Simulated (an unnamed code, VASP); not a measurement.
MgO2 in VASP and in the unnamed code

```xyz
3
Lattice="1.6048 0.9265 3.4940 -1.6048 0.9265 3.4940 0.0000 -1.8530 3.4940" Properties=species:S:1:pos:R:3 pbc="T T T"
Mg    0.0000    0.0000    0.0000
O     0.0000    0.0000    4.4945
O     0.0000    0.0000    5.9874
```

Alike in both runs: task single point; functional LDA; k mesh 12 × 12 × 12; occupations fermi-dirac, width 0.02 eV; no spin polarisation.

```csv
,VASP,unnamed code
version,VASP 6.6.1,unnamed code
potentials or method,"VASP PAW LDA potentials, release 64 (Mg_sv, O)","scalar-relativistic, plane waves, PAW"
plane-wave cutoff (eV),840,420
valence electrons in the cell,22,22
```

```csv
,VASP,unnamed code,unnamed code less VASP
gap on the k mesh at the Fermi level (eV),2.16,2.19,+0.028
least direct gap on the mesh (eV),2.16,2.19,+0.028
pressure (GPa),-9.4,-10.1,-0.68
"traceless stress, the component that is largest in VASP (GPa)",-2.08,-3.10,-1.018
rms of the force components (eV/Å),0.131,0.212,+0.0816
```

LDA's correlation is that of Perdew and Zunger in VASP and of Perdew and Wang (1992) in the unnamed code. Atom by atom the forces differ by 0.082 eV/Å (rms over components).

How long it took:

|  | VASP | unnamed code |
| --- | --- | --- |
| wall time | not given | 4.6 s |
| run on | 1 core | 1 thread |
| processor | Intel Xeon Platinum 8488C (Sapphire Rapids) | Arm Neoverse V1 |
| launch command | `mpirun -np 1 vasp_std > vasp.out` | `dft run input.yaml --threads 1 --pin off --max-ram 2560MiB --backend cpu --events-out ev --progress --plain --runs-dir out` |

Each run was timed once on a shared host, so it is rough. A run may also have computed things that aren't shown. The unnamed code was a development build.
